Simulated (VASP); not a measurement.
Input of a VASP 6.6.1 run:

The input POSCAR:

```
GaN
1.0
    3.1273200000     -0.0205600000     -0.0059100000
   -1.5814700000      2.8051100000      0.0505700000
   -0.0096100000      0.0893200000      5.1431400000
Ga N
2 2
Direct
    0.3255800000      0.6624100000      0.0032900000
    0.6663600000      0.3282900000      0.4966200000
    0.3404400000      0.6682900000      0.3748800000
    0.6702001935      0.3302015147      0.8708862264
```

INCAR.step1

```
SYSTEM = GaN
PREC = Accurate
ENCUT = 1460
ISMEAR = 0
SIGMA = 0.01
LREAL = .FALSE.
LASPH = .TRUE.
NELM = 120
NBANDS = 26
GGA = PE
ALGO = Normal
EDIFF = 1E-5
LWAVE = .TRUE.
LCHARG = .FALSE.
GGA_COMPAT = .FALSE.
```

The input INCAR.step2:

```
SYSTEM = GaN
PREC = Accurate
ENCUT = 1460
EDIFF = 1E-6
ISMEAR = 0
SIGMA = 0.01
LREAL = .FALSE.
LASPH = .TRUE.
NELM = 120
ALGO = Normal
ISIF = 2
LWAVE = .FALSE.
LCHARG = .TRUE.
METAGGA = R2SCAN
LMIXTAU = .TRUE.
LELF = .TRUE.
LVHAR = .TRUE.
NBANDS = 26
ISTART = 1
GGA_COMPAT = .FALSE.
```

Contents of KPOINTS:

```
regular mesh
0
G
  6 6 4
  0 0 0
```

Potentials or basis: VASP PAW PBE potentials, release 64 (Ga_d, N_h).

Launch:

```console
$ cat potpaw_PBE.64/Ga_d/POTCAR potpaw_PBE.64/N_h/POTCAR > POTCAR
$ cp INCAR.step1 INCAR
$ mpirun -np 1 vasp_std > vasp.out
$ cp INCAR.step2 INCAR
$ mpirun -np 1 vasp_std > vasp.out
```

(1) Predict the band gap on the k mesh.

(2) What does it give for the largest force?

Results:

(1) 2.28 eV.

(2) 0.995 eV/Å.

Caveat: the PAW data sets were made with another functional, which shifts forces and pressure a little.

Run time: the r2SCAN single point behind this (4 atoms in its input) needed 9.8 min of wall time on one MPI rank of AMD EPYC 9R45 (Zen 5). The host was shared with other jobs.
